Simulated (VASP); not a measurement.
# Co (Cmce) in VASP: relaxation of cell and atoms with PBEsol

Aim: the relaxation of cell and atoms of Co with PBEsol.

Everything below comes from runs of VASP 6.6.1. Logs are shortened: lines on timing, memory, paths and dates and some standing lists are left out, and cuts for length are marked.

### 1 The cell of the first run

It takes space group Cmce (No. 64, orthorhombic). Conventional cell: a = 4.674 Å, b = 3.089 Å, c = 6.301 Å, α = 90.00°, β = 90.00°, γ = 90.00°. Within 2.3 Å of Co (site symmetry m) lie 3 Co at 1.74 to 2.28 Å.

### 2 Relaxation of cell and atoms, PBEsol, collinear spin, ferromagnetic start

INCAR reads:

```
ALGO = Normal ; EDIFF = 1E-6
EDIFFG = -0.04 ; ENCUT = 600
GGA = PS ; IBRION = 2
ISIF = 3 ; ISMEAR = 0
ISPIN = 2 ; LASPH = True
LCHARG = False ; LMAXMIX = 4
LORBIT = 11 ; LREAL = False
LWAVE = False ; MAGMOM = 1.55 1.55 1.55 1.55
NELM = 150 ; NSW = 90
PREC = Accurate ; SIGMA = 0.1
```

KPOINTS reads:

```
k-points
0
Gamma
  6 6 4
```

POSCAR reads:

```
Co
1.0
    2.3371579601     -1.5446826214      0.0000000000
    2.3371579601      1.5446826214      0.0000000000
    0.0000000000      0.0000000000      6.3011453754
Co
4
Direct
    0.8500000000      0.1500000000      0.1170000000
    0.6500000000      0.3500000000      0.6170000000
    0.1500000000      0.8500000000      0.8830000000
    0.3500000000      0.6500000000      0.3830000000
```

Potentials or basis: VASP PAW PBE potentials, release 64 (Co).

Run with:

```bash
> cat potpaw_PBE.64/Co/POTCAR > POTCAR
> mpirun -np 1 vasp_std > vasp.out
```

OUTCAR:

```text
EDIFF = 1E-6
   EDIFFG = -0.04
   ENCUT = 600
   GGA = PS
   IBRION = 2
   ISIF = 3
   ISMEAR = 0
   ISPIN = 2
   LASPH = True
   LORBIT = 11
   LREAL = False
   NELM = 150
   NSW = 90
   PREC = Accurate

 ion  position               nearest neighbor table
   1  0.850  0.150  0.117-   3 1.74   4 2.28   4 2.28   3 2.62   3 2.83   3 2.83   4 2.88   4 2.88

   2  0.650  0.350  0.617-   4 1.74   3 2.28   3 2.28   4 2.62   4 2.83   4 2.83   3 2.88   3 2.88

   3  0.150  0.850  0.883-   1 1.74   2 2.28   2 2.28   1 2.62   1 2.83   1 2.83   2 2.88   2 2.88

   4  0.350  0.650  0.383-   2 1.74   1 2.28   1 2.28   2 2.62   2 2.83   2 2.83   1 2.88   1 2.88

  LATTYP: Found a base centered orthorhombic cell.
 ALAT       =     3.0893652428
 B/A-ratio  =     1.5130344109
 C/A-ratio  =     2.0396246090

  Lattice vectors:

 A1 = (  -2.3371579601,  -1.5446826214,   0.0000000000)
 A2 = (   2.3371579601,  -1.5446826214,   0.0000000000)
 A3 = (   0.0000000000,   0.0000000000,   6.3011453754)

Analysis of symmetry for initial positions (statically):
=====================================================================
 Subroutine PRICEL returns:
 Original cell was already a primitive cell.

 Routine SETGRP: Setting up the symmetry group for a
 base centered orthorhombic supercell.

 Subroutine GETGRP returns: Found  8 space group operations
 (whereof  4 operations were pure point group operations)
 out of a pool of  8 trial point group operations.

The static configuration has the point symmetry C_2h.
 The point group associated with its full space group is D_2h.

Analysis of symmetry for dynamics (positions and initial velocities):
=====================================================================
 Subroutine PRICEL returns:
 Original cell was already a primitive cell.

 Routine SETGRP: Setting up the symmetry group for a
 base centered orthorhombic supercell.

 Subroutine GETGRP returns: Found  8 space group operations
 (whereof  4 operations were pure point group operations)
 out of a pool of  8 trial point group operations.

The dynamic configuration has the point symmetry C_2h.
 The point group associated with its full space group is D_2h.

Analysis of structural, dynamic, and magnetic symmetry:
=====================================================================
 Subroutine PRICEL returns:
 Original cell was already a primitive cell.

 Routine SETGRP: Setting up the symmetry group for a
 base centered orthorhombic supercell.

 Subroutine GETGRP returns: Found  8 space group operations
 (whereof  4 operations were pure point group operations)
 out of a pool of  8 trial point group operations.

The overall configuration has the point symmetry C_2h.
 The point group associated with its full space group is D_2h.

 Subroutine INISYM returns: Found  8 space group operations
 (whereof  4 operations are pure point group operations),
 and found     1 'primitive' translations

----------------------------------------------------------------------------------------

                                     Primitive cell

  volume of cell :      45.4964

  direct lattice vectors                    reciprocal lattice vectors
     2.337157960 -1.544682621  0.000000000     0.213935048 -0.323691089  0.000000000
     2.337157960  1.544682621  0.000000000     0.213935048  0.323691089  0.000000000
     0.000000000  0.000000000  6.301145375     0.000000000  0.000000000  0.158701306

  length of vectors
     2.801490984  2.801490984  6.301145375     0.388000162  0.388000162  0.158701306

  position of ions in fractional coordinates (direct lattice)
     0.850000000  0.150000000  0.117000000
     0.650000000  0.350000000  0.617000000
     0.150000000  0.850000000  0.883000000
     0.350000000  0.650000000  0.383000000

  ion indices of the primitive-cell ions
   primitive index   ion index
                 1           1
                 2           2
                 3           3
                 4           4

[... 51 lines left out ...]
  0.500000  0.333333  0.250000      8.000000
 [... further k-points ...]
   k-points           NKPTS =     39   k-points in BZ     NKDIM =     39   number of bands    NBANDS=     25
   number of dos      NEDOS =    301   number of ions     NIONS =      4
   total plane-waves  NPLWV =  28800
   dimension x,y,z NGX =    24 NGY =   24 NGZ =   50
   dimension x,y,z NGXF=    48 NGYF=   48 NGZF=  100
   ions per type =               4
   NGX,Y,Z   is equivalent  to a cutoff of  14.24, 14.24, 13.19 a.u.
   NGXF,Y,Z  is equivalent  to a cutoff of  28.48, 28.48, 26.38 a.u.
 SYSTEM =  unknown system
   PREC   = accura    normal or accurate (medium, high low for compatibility)
   ISTART =      0    job   : 0-new  1-cont  2-samecut
   ICHARG =      2    charge: 1-file 2-atom 10-const
   ISPIN  =      2    spin polarized calculation?
   LNONCOLLINEAR =      F non collinear calculations
   LSORBIT =      F    spin-orbit coupling
   LASPH  =      T    aspherical Exc in radial PAW
   ENCUT  =  600.0 eV  44.10 Ry    6.64 a.u.   5.60  5.60 12.58*2*pi/ulx,y,z
   NELM   =    150;   NELMIN=  2; NELMDL= -5     # of ELM steps
   EDIFF  = 0.1E-05   stopping-criterion for ELM
   LREAL  =      F    real-space projection
   EDIFFG = -.4E-01   stopping-criterion for IOM
   NSW    =     90    number of steps for IOM
   IBRION =      2    ionic relax: 0-MD 1-quasi-New 2-CG
   NFREE  =      1    steps in history (QN), initial steepest desc. (CG)
   ISIF   =      3    stress and relaxation
   ISYM   =      2    0-nonsym 1-usesym 2-fastsym
   POTIM  = 0.5000    time-step for ionic-motion
   TEBEG  =    0.0;   TEEND  =   0.0 temperature during run
   PSTRESS=    0.0 pullay stress
   NELECT =      36.0000    total number of electrons
   NUPDOWN=      -1.0000    fix difference up-down
   EMIN   =  10.00;   EMAX   =-10.00  energy-range for DOS
   EFERMI =   0.00;   METHOD = LEGACY
   ISMEAR =     0;   SIGMA  =   0.10  broadening in eV -4-tet -1-fermi 0-gaus
   EFERMI_NEDOS =   21; number of points for ismear=-14 and -15
   IALGO  =     38    algorithm
   IMIX   =      4    mixing-type and parameters
     AMIX     =   0.40;   BMIX     =  1.00
     AMIX_MAG =   1.60;   BMIX_MAG =  1.00
  volume/ion in A,a.u.               =      11.37        76.76
  Fermi-wavevector in a.u.,A,eV,Ry     =   1.514201  2.861424 31.195482  2.292803
  Thomas-Fermi vector in A             =   2.623890
   LORBIT       =     11    0 simple, 1 ext, 2 COOP (PROOUT), +10 PAW based schemes
   GGA     = PS    functional components
   LHFCALC =     F    Hartree Fock is set to
   AEXX    =    0.0000 exact exchange contribution
   IVDW    =     0    specifies the selected vdW correction
   LEPSILON=     F    determine dielectric tensor
   LRPA    =     F    only Hartree local field effects (RPA)
 conjugate gradient relaxation of ions
 spin polarized calculation
 Gauss-broadening in eV      SIGMA  =   0.10
  energy-cutoff  :      600.00
  volume of cell :       45.50
 maximum number of plane-waves:      1538
 NGX is ok and might be reduce to    24

--------------------------------------- Ionic step        1  -------------------------------------------

 number of electron      36.0000005 magnetization       6.0258897

 Free energy of the ion-electron system (eV)
  ---------------------------------------------------
  ext. energy  EPLUGINS =         0.00000000
  ---------------------------------------------------
  free energy    TOTEN  =       -25.25638547 eV

  energy without entropy =      -25.22647277  energy(sigma->0) =      -25.24142912

------------------------ aborting loop because EDIFF is reached ----------------------------------------

  FORCE on cell =-STRESS in cart. coord.  units (eV):
  Direction    XX          YY          ZZ          XY          YZ          ZX
  --------------------------------------------------------------------------------------
  -------------------------------------------------------------------------------------
  Total      -10.7321892      7.9726026     22.4190318      0.0000000      0.0000000      0.0000000
  in kB     -377.9393235    280.7591252    789.4972344      0.0000000      0.0000000      0.0000000
  external PRESSURE =     230.7723454 kB  Pullay stress =       0.0000000 kB
[... 63 lines left out ...]
--------------------------------------- Ionic step        3  -------------------------------------------

 number of electron      36.0000020 magnetization       6.9395491

 E-fermi :   8.3596     XC(G=0): -12.6465

 val. band max:        8.3551662594   @ k =   0.5000   0.0000   0.0000
 cond. band min:       8.3606130868   @ k =   0.0000   0.0000   0.0000
 fundamental gap:      0.0054468274
 Fermi energy:         8.3596479161

 spin component 1

 k-point     1 :       0.0000    0.0000    0.0000
  band No.  band energies     occupation
      1       0.0132      1.00000
      2       2.4199      1.00000
      3       3.0427      1.00000
      4       3.4773      1.00000
      5       4.2684      1.00000
      6       4.5752      1.00000
[... 1370 lines left out ...]
  FREE ENERGIE OF THE ION-ELECTRON SYSTEM (eV)
  ---------------------------------------------------
  free  energy   TOTEN  =       -28.7360021183 eV

  energy  without entropy=      -28.7027804008  energy(sigma->0) =      -28.71939126

[... ionic steps 4 to 14 ...]

--------------------------------------- Ionic step       15  -------------------------------------------

 number of electron      35.9999986 magnetization       6.4407073

------------------------ aborting loop because EDIFF is reached ----------------------------------------
[... 71 lines left out ...]
--------------------------------------- Ionic step       17  -------------------------------------------

 number of electron      35.9999987 magnetization       6.4384009

 Free energy of the ion-electron system (eV)
  ---------------------------------------------------
  ext. energy  EPLUGINS =         0.00000000
  ---------------------------------------------------
  free energy    TOTEN  =       -30.92296085 eV

  energy without entropy =      -30.90347306  energy(sigma->0) =      -30.91321696

 E-fermi :  10.7917     XC(G=0): -13.8512

 val. band max:       10.7571716954   @ k =   0.0000   0.0000   0.5000
 cond. band min:      10.7983240143   @ k =   0.1667   0.1667   0.0000
 fundamental gap:      0.0411523189
 Fermi energy:        10.7916890825

 spin component 1

 k-point     1 :       0.0000    0.0000    0.0000
  band No.  band energies     occupation
      1       1.4714      1.00000
      2       4.3858      1.00000
      3       4.3861      1.00000
      4       5.2662      1.00000
      5       5.9276      1.00000
      6       6.9284      1.00000
[... 1370 lines left out ...]
  FREE ENERGIE OF THE ION-ELECTRON SYSTEM (eV)
  ---------------------------------------------------
  free  energy   TOTEN  =       -30.9229608506 eV

  energy  without entropy=      -30.9034730616  energy(sigma->0) =      -30.91321696

 reached required accuracy - stopping structural energy minimisation

 total charge

# of ion       s       p       d       tot
------------------------------------------
    1        0.510   0.571   7.280   8.361
    2        0.510   0.571   7.280   8.361
    3        0.510   0.571   7.280   8.361
    4        0.510   0.571   7.280   8.361
--------------------------------------------------
tot          2.041   2.286  29.119  33.445

 magnetization (x)

# of ion       s       p       d       tot
------------------------------------------
    1       -0.013  -0.046   1.674   1.614
    2       -0.013  -0.046   1.674   1.614
    3       -0.013  -0.046   1.674   1.614
    4       -0.013  -0.046   1.674   1.614
--------------------------------------------------
tot         -0.053  -0.186   6.695   6.456
```

Wall time 8.4 min (1 thread of Intel Xeon 6975P-C (Granite Rapids), shared host); peak memory 0.24 GiB.

What came out:

```yaml
Free_energy: -30.9230 eV
Relaxed_volume: 10.37 Å³/atom
Relaxed_cell: a = 2.451 Å, b = 2.451 Å, c = 6.905 Å, α = 90.00°, β = 90.00°, γ = 89.88°
Space_group_after_relaxing_to_0.1_Å: Fm-3m (No. 225)
Energy_gained_by_relaxing: 1416.6 meV/atom
Ionic_steps: 17
Pressure_after_relaxing: 0.1 GPa
Largest_force_after_relaxing: 0.014 eV/Å
Net_moment: 6.44 μB per cell
Site_moments: Co +1.61 μB
Valence_electrons_inside_the_program's_atomic_spheres: Co 8.36
```

Forces in eV/Å, atoms in the order of the input:
```
Co   0.000 -0.014 -0.001
Co   0.000  0.014 -0.001
Co   0.000  0.014  0.001
Co   0.000 -0.014  0.001
```

The path:
| step | energy change (eV) | largest force (eV/Å) | pressure (GPa) | volume (Å³) |
| --- | --- | --- | --- | --- |
| 1 | 0.0000 | 8.0396 | 23.08 | 45.50 |
| 2 | -2.7792 | 1.8715 | -12.14 | 55.16 |
| 3 | -3.4796 | 1.2881 | -15.83 | 50.46 |
| 4 | -4.8194 | 1.8777 | -0.20 | 43.53 |
| 5 | -4.9194 | 2.0786 | 8.79 | 41.75 |
| 6 | -5.4446 | 0.4439 | -1.79 | 42.34 |
| 7 | -5.4459 | 0.4476 | -1.98 | 42.37 |
| 8 | -5.5476 | 0.4453 | 0.83 | 41.67 |
| 9 | -5.6059 | 0.4371 | 5.14 | 40.75 |
| 10 | -5.6428 | 0.1563 | -4.18 | 42.24 |
| 11 | -5.6469 | 0.2181 | -2.15 | 41.88 |
| 12 | -5.6623 | 0.0735 | -0.46 | 41.54 |
| 13 | -5.6637 | 0.0456 | 0.42 | 41.38 |
| 14 | -5.6659 | 0.0218 | -0.20 | 41.51 |
| 15 | -5.6662 | 0.0144 | -0.63 | 41.60 |
| 16 | -5.6663 | 0.0178 | 0.62 | 41.38 |
| 17 | -5.6666 | 0.0140 | 0.08 | 41.48 |

Final structure:
```yaml
crystal:
  lattice:
    - [1.73483, -1.73111, 0.00000]
    - [1.73483, 1.73111, 0.00000]
    - [0.00000, 0.00000, 6.90538]
  atoms:
    - { symbol: Co, position: [0.74936, 0.25064, 0.12501] }
    - { symbol: Co, position: [0.75064, 0.24936, 0.62501] }
    - { symbol: Co, position: [0.25064, 0.74936, 0.87499] }
    - { symbol: Co, position: [0.24936, 0.75064, 0.37499] }
```

Levels at points of the mesh, in eV from the Fermi level:
Spin up:
| k point | band 19 | band 20 | band 21 | band 22 | band 23 | band 24 |
| --- | --- | --- | --- | --- | --- | --- |
| (0.00, 0.00, 0.00) | -1.19 | -1.19 | -0.75 | -0.38 | -0.37 | 2.63 |
| (0.50, 0.00, 0.00) | -0.64 | -0.64 | -0.35 | -0.35 | 1.19 | 1.19 |
| (0.50, 0.50, 0.00) | -0.37 | -0.36 | 2.51 | 2.56 | 8.25 | 8.25 |
| (0.00, 0.00, 0.50) | -0.84 | -0.84 | -0.83 | -0.83 | -0.17 | -0.17 |
| (0.50, 0.00, 0.50) | -0.96 | -0.96 | 0.86 | 0.86 | 0.87 | 0.87 |
| (0.50, 0.50, 0.50) | -0.40 | -0.40 | 4.63 | 4.63 | 4.68 | 4.68 |
Spin down:
```
           k point  band 13  band 14  band 15  band 16  band 17  band 18
(0.00, 0.00, 0.00)    -0.14    -0.14    -0.13    -0.13     0.28     0.32
(0.50, 0.00, 0.00)    -0.34    -0.34    -0.30    -0.30     0.16     0.16
(0.50, 0.50, 0.00)     1.24     1.24     1.41     1.41     1.41     1.41
(0.00, 0.00, 0.50)    -0.03    -0.03     0.41     0.41     0.47     0.47
(0.50, 0.00, 0.50)    -0.95    -0.95    -0.95    -0.95     0.83     0.83
(0.50, 0.50, 0.50)     0.77     0.77     0.78     0.78     1.41     1.41
```

Caveat: the k points lie up to 0.43 Å⁻¹ apart in the final cell; the PAW data sets were made with another functional, which shifts forces and pressure a little.
